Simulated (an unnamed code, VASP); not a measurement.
C: VASP beside the unnamed code

The input INCAR:

```
PREC     = Accurate       # precision mode
ENCUT    = 520            # plane-wave cutoff, eV
EDIFF    = 1E-6           # SCF threshold, eV
ISMEAR   = 0              # smearing method
SIGMA    = 0.05           # smearing width, eV
LREAL    = F              # projectors in reciprocal space
LASPH    = T              # aspherical terms in the spheres
NELM     = 150            # most SCF steps
ALGO     = Normal         # electronic algorithm
ISIF     = 2              # what is computed and relaxed
LWAVE    = F              # write WAVECAR
LCHARG   = F              # write CHGCAR
LNONCOLLINEAR= T              # non-collinear magnetism
MAGMOM   = 0 0 0 0 0 0    # initial moments
LORBIT   = 11             # projections on sites
LSORBIT  = T              # spin-orbit coupling
GGA_COMPAT= F            
LORBMOM  = T            
GGA      = PE             # functional
NBANDS   = 20             # bands
```

KPOINTS

```
Automatic mesh
0
Gamma
  30 30 1
```

The input POSCAR:

```
C
1.0
    2.4560526900      0.0000000000      0.0000000000
   -1.2280263500      2.1270040300      0.0000000000
    0.0000000000      0.0000000000     13.0535521700
C
2
Direct
    0.6666666700      0.3333333300      0.4979487500
    0.3333333300      0.6666666700      0.5020512500
```

Input for the unnamed code:

```yaml
crystal:
  lattice:
    - [2.45605269, 0.0, 0.0]
    - [-1.22802635, 2.12700403, 0.0]
    - [0.0, 0.0, 13.05355217]
  atoms:
    - { symbol: C, position: [0.66666667, 0.33333333, 0.49794875] }
    - { symbol: C, position: [0.33333333, 0.66666667, 0.50205125] }
basis:
  ecutwfc: 420
kpoints:
  mp_grid: { grid: [30, 30, 1] }
hamiltonian:
  xc: pbe
scf:
  occupations: { method: gaussian, width: 0.05 }
output:
  forces: true
  eigenvalues: true
  eigenstates:
    nscf_kmesh: { grid: [54, 54, 1] }
    top_band: c12
    de_dk: true
    localisation: false
checkpoint:
  write: ck
  compress: false
  write_wavefunctions: false
  write_every: 100000
magnetization:
  noncollinear: true
  spin_orbit: true
```

Alike in both runs: task single point; functional PBE; k mesh 30 × 30 × 1; occupations gaussian, width 0.05 eV; non-collinear spin, spin-orbit coupling.

```csv
,VASP,unnamed code
version,VASP 6.6.1,unnamed code
potentials or method,"VASP PAW PBE potentials, release 64 (C)","plane waves, PAW"
plane-wave cutoff (eV),520,420
valence electrons in the cell,8,8
```

```csv
,VASP,unnamed code,unnamed code less VASP
rms of the force components (eV/Å),0.518,0.519,+0.0017
```

Atom by atom the forces differ by 0.002 eV/Å (rms over components). With one functional, cell and mesh, what is left measures potentials, basis and numerics.

Time and hardware:

- unnamed code: 51 s of wall time on 1 thread of an Intel Xeon Platinum 8488C (Sapphire Rapids), started by `dft run input.yaml --threads 1 --pin off --max-ram 3072MiB --backend cpu --events-out ev --progress --plain --runs-dir out`.

Each time is that of a single run on a host shared with other jobs, which can slow it. A run may also have computed things that aren't shown. The unnamed code was a development build. These times show the scale of the cost.
